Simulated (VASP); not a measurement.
# In3TeMo3 (P4/mmm) in VASP: single point with PBE

Aim: the single point of In3TeMo3 with PBE.

Program: VASP 6.6.1. These are calculated values, not measurements. Logs are shortened: lines on timing, memory, paths and dates and some standing lists are left out, and cuts for length are marked.

### 1 The cell of the first run

The structure is tetragonal, space group P4/mmm (No. 123). Conventional cell: a = 5.383 Å, b = 5.383 Å, c = 5.930 Å, α = 90.00°, β = 90.00°, γ = 90.00°. In (site symmetry mmm) has 2 In at 2.69 Å and 2 Mo at 2.96 Å within 3.5 Å. In (site symmetry 4/mmm) has 4 In at 2.69 Å and 2 Te at 2.96 Å within 3.5 Å. Within 3.5 Å of Te (site symmetry 4/mmm) lie 4 Mo at 2.69 Å and 2 In at 2.96 Å. Mo (site symmetry mmm) has 2 Te at 2.69 Å and 2 Mo at 2.69 Å and 2 In at 2.96 Å within 3.5 Å. Within 3.5 Å of Mo (site symmetry 4/mmm) lie 4 Mo at 2.69 Å.

The cell was generated, and may not be a known phase.

### 2 Single point, PBE

INCAR reads:

```
ALGO = Normal
EDIFF = 1E-6
ENCUT = 500
GGA = PE
GGA_COMPAT = False
ISIF = 2
ISMEAR = 0
LASPH = True
LCHARG = False
LREAL = False
LWAVE = False
NBANDS = 52
NELM = 120
PREC = Accurate
SIGMA = 0.2
```

KPOINTS reads:

```
k-points
0
Gamma
  3 3 3
```

POSCAR reads:

```
In3TeMo3
1.0
    5.3826617334      0.0000000000      0.0000000000
    0.0000000000      5.3826617334      0.0000000000
    0.0000000000      0.0000000000      5.9297443916
In Te Mo
3 1 3
Direct
    0.0000000000      0.5000000000      0.0000000000
    0.5000000000      0.0000000000      0.0000000000
    0.0000000000      0.0000000000      0.0000000000
    0.0000000000      0.0000000000      0.5000000000
    0.0000000000      0.5000000000      0.5000000000
    0.5000000000      0.0000000000      0.5000000000
    0.5000000000      0.5000000000      0.5000000000
```

Potentials or basis: VASP PAW PBE potentials, release 64 (In_d, Te, Mo_sv).

Started as:

```
cat potpaw_PBE.64/In_d/POTCAR potpaw_PBE.64/Te/POTCAR potpaw_PBE.64/Mo_sv/POTCAR > POTCAR
mpirun -np 1 vasp_std > vasp.out
```

OUTCAR:

```text
EDIFF = 1E-6
   ENCUT = 500
   GGA = PE
   ISIF = 2
   ISMEAR = 0
   LASPH = True
   LREAL = False
   NELM = 120
   PREC = Accurate

 ion  position               nearest neighbor table
   1  0.000  0.500  0.000-   3 2.69   3 2.69   5 2.96   5 2.96   2 3.81   2 3.81   2 3.81   2 3.81

   2  0.500  0.000  0.000-   3 2.69   3 2.69   6 2.96   6 2.96   1 3.81   1 3.81   1 3.81   1 3.81

   3  0.000  0.000  0.000-   1 2.69   2 2.69   1 2.69   2 2.69   4 2.96   4 2.96
   4  0.000  0.000  0.500-   5 2.69   6 2.69   5 2.69   6 2.69   3 2.96   3 2.96
   5  0.000  0.500  0.500-   4 2.69   7 2.69   4 2.69   7 2.69   1 2.96   1 2.96
   6  0.500  0.000  0.500-   4 2.69   7 2.69   7 2.69   4 2.69   2 2.96   2 2.96
   7  0.500  0.500  0.500-   5 2.69   6 2.69   6 2.69   5 2.69

  LATTYP: Found a simple tetragonal cell.
 ALAT       =     5.3826617334
 C/A-ratio  =     1.1016379415

  Lattice vectors:

 A1 = (   5.3826617334,   0.0000000000,   0.0000000000)
 A2 = (   0.0000000000,   5.3826617334,   0.0000000000)
 A3 = (   0.0000000000,   0.0000000000,   5.9297443916)

Analysis of symmetry for initial positions (statically):
=====================================================================
 Subroutine PRICEL returns:
 Original cell was already a primitive cell.

 Routine SETGRP: Setting up the symmetry group for a
 simple tetragonal supercell.

 Subroutine GETGRP returns: Found 16 space group operations
 (whereof 16 operations were pure point group operations)
 out of a pool of 16 trial point group operations.

The static configuration has the point symmetry D_4h.

Analysis of symmetry for dynamics (positions and initial velocities):
=====================================================================
 Subroutine PRICEL returns:
 Original cell was already a primitive cell.

 Routine SETGRP: Setting up the symmetry group for a
 simple tetragonal supercell.

 Subroutine GETGRP returns: Found 16 space group operations
 (whereof 16 operations were pure point group operations)
 out of a pool of 16 trial point group operations.

The dynamic configuration has the point symmetry D_4h.

 Subroutine INISYM returns: Found 16 space group operations
 (whereof 16 operations are pure point group operations),
 and found     1 'primitive' translations

----------------------------------------------------------------------------------------

                                     Primitive cell

  volume of cell :     171.8028

  direct lattice vectors                    reciprocal lattice vectors
     5.382661733  0.000000000  0.000000000     0.185781691  0.000000000  0.000000000
     0.000000000  5.382661733  0.000000000     0.000000000  0.185781691  0.000000000
     0.000000000  0.000000000  5.929744392     0.000000000  0.000000000  0.168641333

  length of vectors
     5.382661733  5.382661733  5.929744392     0.185781691  0.185781691  0.168641333

  position of ions in fractional coordinates (direct lattice)
     0.000000000  0.500000000  0.000000000
     0.500000000  0.000000000  0.000000000
     0.000000000  0.000000000  0.000000000
     0.000000000  0.000000000  0.500000000
     0.000000000  0.500000000  0.500000000
     0.500000000  0.000000000  0.500000000
     0.500000000  0.500000000  0.500000000

  ion indices of the primitive-cell ions
   primitive index   ion index
                 1           1
                 2           2
                 3           3
                 4           4
                 5           5
                 6           6
                 7           7

----------------------------------------------------------------------------------------

 KPOINTS: k-points

Automatic generation of k-mesh.
 Grid dimensions read from file:
 generate k-points for:    3    3    3

 Generating k-lattice:

  Cartesian coordinates                     Fractional coordinates (reciprocal lattice)
     0.061927230  0.000000000  0.000000000     0.333333333  0.000000000  0.000000000
     0.000000000  0.061927230  0.000000000     0.000000000  0.333333333  0.000000000
     0.000000000  0.000000000  0.056213778     0.000000000  0.000000000  0.333333333

  Length of vectors
     0.061927230  0.061927230  0.056213778

  Shift w.r.t. Gamma in fractional coordinates (k-lattice)
     0.000000000  0.000000000  0.000000000

 Subroutine IBZKPT returns following result:
 ===========================================

 Found      6 irreducible k-points:

 Following reciprocal coordinates:
            Coordinates               Weight
  0.000000  0.000000  0.000000      1.000000
  0.333333  0.000000  0.000000      4.000000
  0.333333  0.333333  0.000000      4.000000
  0.000000  0.000000  0.333333      2.000000
  0.333333  0.000000  0.333333      8.000000
  0.333333  0.333333  0.333333      8.000000
   k-points           NKPTS =      6   k-points in BZ     NKDIM =      6   number of bands    NBANDS=     52
   number of dos      NEDOS =    301   number of ions     NIONS =      7
   total plane-waves  NPLWV =  76800
   dimension x,y,z NGX =    40 NGY =   40 NGZ =   48
   dimension x,y,z NGXF=    80 NGYF=   80 NGZF=   96
   ions per type =               3   1   3
   NGX,Y,Z   is equivalent  to a cutoff of  12.35, 12.35, 13.46 a.u.
   NGXF,Y,Z  is equivalent  to a cutoff of  24.71, 24.71, 26.91 a.u.
 SYSTEM =  unknown system
   PREC   = accura    normal or accurate (medium, high low for compatibility)
   ISTART =      0    job   : 0-new  1-cont  2-samecut
   ICHARG =      2    charge: 1-file 2-atom 10-const
   ISPIN  =      1    spin polarized calculation?
   LNONCOLLINEAR =      F non collinear calculations
   LSORBIT =      F    spin-orbit coupling
   LASPH  =      T    aspherical Exc in radial PAW
   ENCUT  =  500.0 eV  36.75 Ry    6.06 a.u.   9.81  9.81 10.81*2*pi/ulx,y,z
   NELM   =    120;   NELMIN=  2; NELMDL= -5     # of ELM steps
   EDIFF  = 0.1E-05   stopping-criterion for ELM
   LREAL  =      F    real-space projection
[... 7 lines left out ...]
   TEBEG  =    0.0;   TEEND  =   0.0 temperature during run
   PSTRESS=    0.0 pullay stress
   NELECT =      87.0000    total number of electrons
   NUPDOWN=      -1.0000    fix difference up-down
   EMIN   =  10.00;   EMAX   =-10.00  energy-range for DOS
   EFERMI =   0.00;   METHOD = LEGACY
   ISMEAR =     0;   SIGMA  =   0.20  broadening in eV -4-tet -1-fermi 0-gaus
   EFERMI_NEDOS =   21; number of points for ismear=-14 and -15
   IALGO  =     38    algorithm
   IMIX   =      4    mixing-type and parameters
     AMIX     =   0.40;   BMIX     =  1.00
     AMIX_MAG =   1.60;   BMIX_MAG =  1.00
  volume/ion in A,a.u.               =      24.54       165.63
  Fermi-wavevector in a.u.,A,eV,Ry     =   1.304882  2.465869 23.166867  1.702717
  Thomas-Fermi vector in A             =   2.435788
   LORBIT       =      0    0 simple, 1 ext, 2 COOP (PROOUT), +10 PAW based schemes
   GGA     = PE    functional components
   LHFCALC =     F    Hartree Fock is set to
   AEXX    =    0.0000 exact exchange contribution
   IVDW    =     0    specifies the selected vdW correction
   LEPSILON=     F    determine dielectric tensor
   LRPA    =     F    only Hartree local field effects (RPA)
 non-spin polarized calculation
 Gauss-broadening in eV      SIGMA  =   0.20
  energy-cutoff  :      500.00
  volume of cell :      171.80
 maximum number of plane-waves:      4384
 NGX is ok and might be reduce to    40

 number of electron      86.9999991 magnetization

 Free energy of the ion-electron system (eV)
  ---------------------------------------------------
  ext. energy  EPLUGINS =         0.00000000
  ---------------------------------------------------
  free energy    TOTEN  =       -36.35699864 eV

  energy without entropy =      -36.15684169  energy(sigma->0) =      -36.25692017

 E-fermi :   7.8043     XC(G=0): -10.5452

 val. band max:        7.7818767705   @ k =   0.0000   0.0000   0.3333
 cond. band min:       7.8248182855   @ k =   0.3333   0.0000   0.3333
 fundamental gap:      0.0429415150
 Fermi energy:         7.8043294429

 k-point     1 :       0.0000    0.0000    0.0000
  band No.  band energies     occupation
      1     -53.2815      2.00000
      2     -53.0686      2.00000
      3     -53.0318      2.00000
      4     -27.7538      2.00000
      5     -27.7538      2.00000
      6     -27.3902      2.00000
[... 44 lines left out ...]
     51       9.8639      0.00000
     52      10.0843      0.00000

 k-point     2 :       0.3333    0.0000    0.0000
  band No.  band energies     occupation
      1     -53.2685      2.00000
      2     -53.0699      2.00000
      3     -53.0445      2.00000
      4     -27.7490      2.00000
      5     -27.5153      2.00000
      6     -27.3805      2.00000
[... 44 lines left out ...]
     51       9.7530      0.00000
     52       9.9180      0.00000

 k-point     3 :       0.3333    0.3333    0.0000
  band No.  band energies     occupation
      1     -53.2538      2.00000
      2     -53.0703      2.00000
      3     -53.0596      2.00000
      4     -27.5099      2.00000
      5     -27.5029      2.00000
      6     -27.3703      2.00000
[... 44 lines left out ...]
     51       9.6028      0.00000
     52       9.7715      0.00000

 k-point     4 :       0.0000    0.0000    0.3333
  band No.  band energies     occupation
      1     -53.2814      2.00000
      2     -53.0686      2.00000
      3     -53.0318      2.00000
      4     -27.7538      2.00000
      5     -27.7538      2.00000
      6     -27.3903      2.00000
[... 44 lines left out ...]
     51       9.8496      0.00000
     52      10.0667      0.00000

 k-point     5 :       0.3333    0.0000    0.3333
  band No.  band energies     occupation
      1     -53.2685      2.00000
      2     -53.0698      2.00000
      3     -53.0444      2.00000
      4     -27.7490      2.00000
      5     -27.5153      2.00000
      6     -27.3806      2.00000
[... 44 lines left out ...]
     51       9.8102      0.00000
     52      10.1958      0.00000

 k-point     6 :       0.3333    0.3333    0.3333
  band No.  band energies     occupation
      1     -53.2538      2.00000
      2     -53.0703      2.00000
      3     -53.0596      2.00000
      4     -27.5099      2.00000
      5     -27.5029      2.00000
      6     -27.3703      2.00000
[... 44 lines left out ...]
     51       9.8755      0.00000
     52      10.4964      0.00000

------------------------ aborting loop because EDIFF is reached ----------------------------------------

  FORCE on cell =-STRESS in cart. coord.  units (eV):
  Direction    XX          YY          ZZ          XY          YZ          ZX
  --------------------------------------------------------------------------------------
  -------------------------------------------------------------------------------------
  Total        0.2165819      0.2165819     -0.0059095      0.0000000      0.0000000      0.0000000
  in kB        2.0197732      2.0197732     -0.0551101      0.0000000      0.0000000      0.0000000
  external PRESSURE =       1.3281454 kB  Pullay stress =       0.0000000 kB

 VOLUME and BASIS-vectors are now :
 -----------------------------------------------------------------------------
  energy-cutoff  :      500.00
  volume of cell :      171.80
      direct lattice vectors                 reciprocal lattice vectors
     5.382661733  0.000000000  0.000000000     0.185781691  0.000000000  0.000000000
     0.000000000  5.382661733  0.000000000     0.000000000  0.185781691  0.000000000
     0.000000000  0.000000000  5.929744392     0.000000000  0.000000000  0.168641333

 POSITION                                       TOTAL-FORCE (eV/Angst)
 -----------------------------------------------------------------------------------
      0.00000      2.69133      0.00000         0.000000      0.000000      0.000000
      2.69133      0.00000      0.00000         0.000000      0.000000      0.000000
      0.00000      0.00000      0.00000         0.000000      0.000000      0.000000
      0.00000      0.00000      2.96487         0.000000      0.000000      0.000000
      0.00000      2.69133      2.96487         0.000000      0.000000      0.000000
      2.69133      0.00000      2.96487         0.000000      0.000000      0.000000
      2.69133      2.69133      2.96487         0.000000      0.000000      0.000000
 -----------------------------------------------------------------------------------
    total drift:                                0.000000      0.000000     -0.000000

  FREE ENERGIE OF THE ION-ELECTRON SYSTEM (eV)
  ---------------------------------------------------
  free  energy   TOTEN  =       -36.3569986440 eV

  energy  without entropy=      -36.1568416935  energy(sigma->0) =      -36.25692017
```

Wall time 1.9 min (1 thread of Intel Xeon 8259CL, shared host); peak memory 0.28 GiB.

What came out:

```
Free energy            : -36.3570 eV
Pressure               : 0.1 GPa
Band gap on the k mesh : zero (an odd number of electrons rules out a gap without spin polarisation)
```

Stress tensor (GPa, compression positive):
```
 0.20  0.00  0.00
 0.00  0.20  0.00
 0.00  0.00 -0.01
```

Caveat: the k points lie up to 0.39 Å⁻¹ apart, too coarse for converged energies and pressures of a metal; spin-orbit coupling is left out, which moves the levels of the heavy elements.

The gap in the log of VASP goes by the Fermi energy; the results here count the filled bands.